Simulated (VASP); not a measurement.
# Be in VASP: notebook

Be is run at these levels: r2SCAN; tasks: relaxation of cell and atoms.

Everything below comes from runs of VASP 6.6.1. Logs are shortened: lines on timing, memory, paths and dates and some standing lists are left out, and cuts for length are marked.

**1. The cell of the first run**

The structure is cubic, space group Fm-3m (No. 225). The conventional cell has a = 3.155 Å, b = 3.155 Å, c = 3.155 Å, α = 90.00°, β = 90.00°, γ = 90.00°. Within 2.9 Å of Be (site symmetry m-3m) lie 12 Be at 2.23 Å.

This isn't the form of Be at room conditions, which is hcp.

**2. Relaxation of cell and atoms, r2SCAN**

Input file POSCAR:

```
Be
1.0
    0.0000000000      1.5773582258      1.5773582258
    1.5773582258      0.0000000000      1.5773582258
    1.5773582258      1.5773582258      0.0000000000
Be
1
Direct
    0.0000000000      0.0000000000      0.0000000000
```

Input file INCAR.step1:

```
PREC = Accurate ; ENCUT = 660
ISMEAR = 0 ; SIGMA = 0.02
LREAL = F ; LASPH = T
NELM = 120 ; GGA = PE
ALGO = Normal ; EDIFF = 1E-5
LWAVE = T ; LCHARG = F
GGA_COMPAT = F ; IBRION = 2
ISIF = 3 ; EDIFFG = -0.005
NELMIN = 4 ; NSW = 100
```

Input file INCAR.step2:

```
PREC = Accurate ; ENCUT = 660
EDIFF = 1E-7 ; ISMEAR = 0
SIGMA = 0.02 ; LREAL = F
LASPH = T ; NELM = 120
ALGO = Normal ; ISIF = 3
LWAVE = F ; LCHARG = F
METAGGA = R2SCAN ; LMIXTAU = T
IBRION = 2 ; NSW = 100
EDIFFG = -0.01 ; ISTART = 1
GGA_COMPAT = F ; NELMIN = 4
```

Input file KPOINTS:

```
regular mesh
0
Gamma
  14 14 14
```

Potentials or basis: VASP PAW PBE potentials, release 64 (Be).

Run with:

```console
$ cat potpaw_PBE.64/Be/POTCAR > POTCAR
$ cp INCAR.step1 INCAR
$ mpirun -np 1 vasp_std > vasp.out
$ cp INCAR.step2 INCAR
$ mpirun -np 1 vasp_std > vasp.out
```

OUTCAR:

```text
PREC = Accurate
   ENCUT = 660
   EDIFF = 1E-7
   ISMEAR = 0
   LREAL = F
   LASPH = T
   NELM = 120
   ISIF = 3
   METAGGA = R2SCAN
   IBRION = 2
   NSW = 100
   EDIFFG = -0.01
   ISTART = 1
   NELMIN = 4

 ion  position               nearest neighbor table
   1  0.000  0.000  0.000-

  LATTYP: Found a face centered cubic cell.
 ALAT       =     3.1547164516

  Lattice vectors:

 A1 = (   0.0000000000,   1.5773582258,   1.5773582258)
 A2 = (   1.5773582258,   0.0000000000,   1.5773582258)
 A3 = (   1.5773582258,   1.5773582258,   0.0000000000)

Analysis of symmetry for initial positions (statically):
=====================================================================
 Subroutine PRICEL returns:
 Original cell was already a primitive cell.

 Routine SETGRP: Setting up the symmetry group for a
 face centered cubic supercell.

 Subroutine GETGRP returns: Found 48 space group operations
 (whereof 48 operations were pure point group operations)
 out of a pool of 48 trial point group operations.

The static configuration has the point symmetry O_h .

Analysis of symmetry for dynamics (positions and initial velocities):
=====================================================================
 Subroutine PRICEL returns:
 Original cell was already a primitive cell.

 Routine SETGRP: Setting up the symmetry group for a
 face centered cubic supercell.

 Subroutine GETGRP returns: Found 48 space group operations
 (whereof 48 operations were pure point group operations)
 out of a pool of 48 trial point group operations.

The dynamic configuration has the point symmetry O_h .

 Subroutine INISYM returns: Found 48 space group operations
 (whereof 48 operations are pure point group operations),
 and found     1 'primitive' translations

----------------------------------------------------------------------------------------

                                     Primitive cell

  volume of cell :       7.8491

  direct lattice vectors                    reciprocal lattice vectors
     0.000000000  1.577358226  1.577358226    -0.316985699  0.316985699  0.316985699
     1.577358226  0.000000000  1.577358226     0.316985699 -0.316985699  0.316985699
     1.577358226  1.577358226  0.000000000     0.316985699  0.316985699 -0.316985699

  length of vectors
     2.230721396  2.230721396  2.230721396     0.549035336  0.549035336  0.549035336

  position of ions in fractional coordinates (direct lattice)
     0.000000000  0.000000000  0.000000000

  ion indices of the primitive-cell ions
   primitive index   ion index
                 1           1

----------------------------------------------------------------------------------------

 KPOINTS: regular mesh

Automatic generation of k-mesh.
 Grid dimensions read from file:
 generate k-points for:   14   14   14

 Generating k-lattice:

  Cartesian coordinates                     Fractional coordinates (reciprocal lattice)
    -0.022641836  0.022641836  0.022641836     0.071428571  0.000000000  0.000000000
     0.022641836 -0.022641836  0.022641836     0.000000000  0.071428571  0.000000000
     0.022641836  0.022641836 -0.022641836     0.000000000  0.000000000  0.071428571

  Length of vectors
     0.039216810  0.039216810  0.039216810

  Shift w.r.t. Gamma in fractional coordinates (k-lattice)
     0.000000000  0.000000000  0.000000000

 Subroutine IBZKPT returns following result:
 ===========================================
[... 43 lines left out ...]
   LNONCOLLINEAR =      F non collinear calculations
   LSORBIT =      F    spin-orbit coupling
   LASPH  =      T    aspherical Exc in radial PAW
   ENCUT  =  660.0 eV  48.51 Ry    6.96 a.u.   4.67  4.67  4.67*2*pi/ulx,y,z
   NELM   =    120;   NELMIN=  4; NELMDL=  0     # of ELM steps
   EDIFF  = 0.1E-06   stopping-criterion for ELM
   LREAL  =      F    real-space projection
   EDIFFG = -.1E-01   stopping-criterion for IOM
   NSW    =    100    number of steps for IOM
   IBRION =      2    ionic relax: 0-MD 1-quasi-New 2-CG
   NFREE  =      1    steps in history (QN), initial steepest desc. (CG)
   ISIF   =      3    stress and relaxation
   ISYM   =      2    0-nonsym 1-usesym 2-fastsym
   POTIM  = 0.5000    time-step for ionic-motion
   TEBEG  =    0.0;   TEEND  =   0.0 temperature during run
   PSTRESS=    0.0 pullay stress
   NELECT =       2.0000    total number of electrons
   NUPDOWN=      -1.0000    fix difference up-down
   EMIN   =  10.00;   EMAX   =-10.00  energy-range for DOS
   EFERMI =   0.00;   METHOD = LEGACY
   ISMEAR =     0;   SIGMA  =   0.02  broadening in eV -4-tet -1-fermi 0-gaus
   EFERMI_NEDOS =   21; number of points for ismear=-14 and -15
   IALGO  =     38    algorithm
   IMIX   =      4    mixing-type and parameters
     AMIX     =   0.40;   BMIX     =  1.00
     AMIX_MAG =   1.60;   BMIX_MAG =  1.00
  volume/ion in A,a.u.               =       7.85        52.97
  Fermi-wavevector in a.u.,A,eV,Ry     =   1.037874  1.961297 14.655948  1.077182
  Thomas-Fermi vector in A             =   2.172332
   LORBIT       =      0    0 simple, 1 ext, 2 COOP (PROOUT), +10 PAW based schemes
   METAGGA = R2SCAN    functional components
   LHFCALC =     F    Hartree Fock is set to
   AEXX    =    0.0000 exact exchange contribution
   IVDW    =     0    specifies the selected vdW correction
   LEPSILON=     F    determine dielectric tensor
   LRPA    =     F    only Hartree local field effects (RPA)
 conjugate gradient relaxation of ions
 non-spin polarized calculation
 Gauss-broadening in eV      SIGMA  =   0.02
  energy-cutoff  :      660.00
  volume of cell :        7.85
 maximum number of plane-waves:       311
   NGX =  9   NGY =  9   NGZ =  9

--------------------------------------- Ionic step        1  -------------------------------------------

 number of electron       2.0000000 magnetization

 Free energy of the ion-electron system (eV)
  ---------------------------------------------------
  ext. energy  EPLUGINS =         0.00000000
  ---------------------------------------------------
  free energy    TOTEN  =        -4.25140769 eV

  energy without entropy =       -4.25140358  energy(sigma->0) =       -4.25140564

------------------------ aborting loop because EDIFF is reached ----------------------------------------

  FORCE on cell =-STRESS in cart. coord.  units (eV):
  Direction    XX          YY          ZZ          XY          YZ          ZX
  --------------------------------------------------------------------------------------
  -------------------------------------------------------------------------------------
  Total        0.0148946      0.0148946      0.0148946      0.0000000     -0.0000000     -0.0000000
  in kB        3.0403154      3.0403154      3.0403154      0.0000000     -0.0000000     -0.0000000
  external PRESSURE =       3.0403154 kB  Pullay stress =       0.0000000 kB

 VOLUME and BASIS-vectors are now :
 -----------------------------------------------------------------------------
  energy-cutoff  :      660.00
  volume of cell :        7.85
      direct lattice vectors                 reciprocal lattice vectors
     0.000000000  1.577358226  1.577358226    -0.316985699  0.316985699  0.316985699
     1.577358226  0.000000000  1.577358226     0.316985699 -0.316985699  0.316985699
     1.577358226  1.577358226  0.000000000     0.316985699  0.316985699 -0.316985699

 POSITION                                       TOTAL-FORCE (eV/Angst)
 -----------------------------------------------------------------------------------
      0.00000      0.00000      0.00000         0.000000      0.000000      0.000000
 -----------------------------------------------------------------------------------
    total drift:                               -0.000000     -0.000000      0.000000

  FREE ENERGIE OF THE ION-ELECTRON SYSTEM (eV)
  ---------------------------------------------------
  free  energy   TOTEN  =        -4.2514076930 eV

  energy  without entropy=       -4.2514035773  energy(sigma->0) =       -4.25140564

--------------------------------------- Ionic step        2  -------------------------------------------

 number of electron       2.0000000 magnetization

 Free energy of the ion-electron system (eV)
  ---------------------------------------------------
  ext. energy  EPLUGINS =         0.00000000
  ---------------------------------------------------
  free energy    TOTEN  =        -4.25142391 eV

  energy without entropy =       -4.25141645  energy(sigma->0) =       -4.25142018

 E-fermi :   7.5802     XC(G=0): -11.2787

 val. band max:        7.5446253791   @ k =  -0.2857   0.4286   0.2143
 cond. band min:       7.6056102545   @ k =   0.5000   0.0000   0.0000
 fundamental gap:      0.0609848754
 Fermi energy:         7.5801587589

 k-point     1 :       0.0000    0.0000    0.0000
  band No.  band energies     occupation
      1      -5.0998      2.00000
      2      28.8004      0.00000
      3      28.8004      0.00000
      4      28.8004      0.00000
      5      38.2470      0.00000
[... 177 lines left out ...]
 k-point    24 :       0.2857    0.1429    0.0000
  band No.  band energies     occupation
      1      -2.4093      2.00000
      2      18.4986      0.00000
      3      23.1577      0.00000
      4      27.0788      0.00000
      5      31.3896      0.00000

 [... further k-points ...]

------------------------ aborting loop because EDIFF is reached ----------------------------------------

  FORCE on cell =-STRESS in cart. coord.  units (eV):
  Direction    XX          YY          ZZ          XY          YZ          ZX
  --------------------------------------------------------------------------------------
  -------------------------------------------------------------------------------------
  Total        0.0018055      0.0018055      0.0018055      0.0000000      0.0000000     -0.0000000
  in kB        0.3677536      0.3677536      0.3677536      0.0000000      0.0000000     -0.0000000
  external PRESSURE =       0.3677536 kB  Pullay stress =       0.0000000 kB

 VOLUME and BASIS-vectors are now :
 -----------------------------------------------------------------------------
  energy-cutoff  :      660.00
  volume of cell :        7.87
      direct lattice vectors                 reciprocal lattice vectors
     0.000000000  1.578491645  1.578491645    -0.316758091  0.316758091  0.316758091
     1.578491645 -0.000000000  1.578491645     0.316758091 -0.316758091  0.316758091
     1.578491645  1.578491645 -0.000000000     0.316758091  0.316758091 -0.316758091

 POSITION                                       TOTAL-FORCE (eV/Angst)
 -----------------------------------------------------------------------------------
      0.00000      1.57849      1.57849         0.000000      0.000000     -0.000000
 -----------------------------------------------------------------------------------
    total drift:                                0.000000      0.000000      0.000000

  FREE ENERGIE OF THE ION-ELECTRON SYSTEM (eV)
  ---------------------------------------------------
  free  energy   TOTEN  =        -4.2514239102 eV

  energy  without entropy=       -4.2514164517  energy(sigma->0) =       -4.25142018

 reached required accuracy - stopping structural energy minimisation
```

Wall time 27 s (1 thread of Intel Xeon (Emerald Rapids), shared host); peak memory 0.13 GiB.

What came out:

- Free energy: -4.2514 eV
- Relaxed volume: 7.87 Å³/atom
- Relaxed cell: a = 2.232 Å, b = 2.232 Å, c = 2.232 Å, α = 60.00°, β = 60.00°, γ = 60.00°
- Space group after relaxing (to 0.1 Å): Fm-3m (No. 225)
- Energy gained by relaxing: 0.0 meV/atom
- Ionic steps: 2
- Pressure after relaxing: 0.0 GPa
- Band gap on the k mesh: zero (bands 1 and 2 overlap by 0.31 eV)

Final structure:
```
Be
1.0
     0.00000    1.57849    1.57849
     1.57849    0.00000    1.57849
     1.57849    1.57849    0.00000
Be
1
Cartesian
  0.0000 1.5785 1.5785
```

Levels at points of the mesh, in eV from the Fermi level:
```
           k point  band 1  band 2  band 3  band 4
(0.00, 0.00, 0.00)  -12.68   21.22   21.22   21.22
(0.50, 0.00, 0.00)   -5.55    0.03   18.05   18.05
(0.50, 0.50, 0.00)   -2.68    3.99   10.46   10.46
```

Caveat: the PAW data sets were made with another functional, which shifts forces and pressure a little.

**3. Relaxation of cell and atoms, r2SCAN**

This run uses another cell than the first one, of 8.26 Å³/atom.

Input file POSCAR:

```
Be
1.0
   -1.1071936767      1.1071936767      1.6844336601
    1.1071936767     -1.1071936767      1.6844336601
    1.1071936767      1.1071936767     -1.6844336601
Be
1
Direct
    0.0000000000      0.0000000000      0.0000000000
```

Input file INCAR.step1:

```
ALGO = Normal ; EDIFF = 1E-5
EDIFFG = -0.005 ; ENCUT = 660
GGA = PE ; GGA_COMPAT = False
IBRION = 2 ; ISIF = 3
ISMEAR = 0 ; LASPH = True
LCHARG = False ; LREAL = False
LWAVE = True ; NELM = 120
NELMIN = 4 ; NSW = 100
PREC = Accurate ; SIGMA = 0.1
```

Input file INCAR.step2:

```
ALGO = Normal ; EDIFF = 1E-7
EDIFFG = -0.04 ; ENCUT = 660
GGA_COMPAT = False ; IBRION = 2
ISIF = 3 ; ISMEAR = 0
ISTART = 1 ; LASPH = True
LCHARG = False ; LMIXTAU = True
LREAL = False ; LWAVE = False
METAGGA = R2SCAN ; NELM = 120
NELMIN = 4 ; NSW = 90
PREC = Accurate ; SIGMA = 0.1
```

Input file KPOINTS:

```
k-points
0
Gamma
  10 10 10
```

Potentials or basis: VASP PAW PBE potentials, release 64 (Be).

Run with:

```console
$ cat potpaw_PBE.64/Be/POTCAR > POTCAR
$ cp INCAR.step1 INCAR
$ mpirun -np 1 vasp_std > vasp.out
$ cp INCAR.step2 INCAR
$ mpirun -np 1 vasp_std > vasp.out
```

Wall time 96 s (1 thread of Intel Xeon 8481C, shared host); peak memory 0.13 GiB.

It converged, with:

- Free energy: -4.2470 eV
- Relaxed volume: 7.86 Å³/atom
- Relaxed cell: a = 2.249 Å, b = 2.249 Å, c = 2.249 Å, α = 121.48°, β = 121.48°, γ = 87.45°
- Space group after relaxing (to 0.1 Å): Fm-3m (No. 225)
- Energy gained by relaxing: 11.1 meV/atom
- Ionic steps: 5
- Pressure after relaxing: 0.1 GPa
- Band gap on the k mesh: zero (bands 1 and 2 overlap by 0.40 eV)

Stress tensor (GPa, compression positive):
```
 0.42  0.00  0.00
 0.00  0.42  0.00
 0.00  0.00 -0.43
```

The path:
```
step  energy change (eV)  largest force (eV/Å)  pressure (GPa)  volume (Å³)
   1              0.0000                0.0000           -5.59         8.26
   2             -0.0105                0.0000           -0.77         7.92
   3             -0.0109                0.0000            0.30         7.85
   4             -0.0109                0.0000            0.47         7.84
   5             -0.0111                0.0000            0.14         7.86
```

Final structure:
```yaml
crystal:
  lattice:
    - [-1.09947, 1.09947, 1.62560]
    - [1.09947, -1.09947, 1.62560]
    - [1.09947, 1.09947, -1.62560]
  atoms:
    - { symbol: Be, position: [0.00000, 0.00000, 0.00000] }
```

Levels at points of the mesh, in eV from the Fermi level:
```csv
k point,band 1,band 2,band 3,band 4,band 5
"(0.00, 0.00, 0.00)",-12.61,21.31,21.31,21.32,30.50
"(0.50, 0.00, 0.00)",-5.47,0.12,17.34,18.85,26.73
"(0.50, 0.50, 0.00)",-2.25,4.51,9.91,10.42,15.64
"(0.50, 0.50, 0.50)",-3.29,3.22,11.37,11.37,16.80
```

Caveat: the PAW data sets were made with another functional, which shifts forces and pressure a little.

The gap in the log of VASP goes by the Fermi energy; the results here count the filled bands.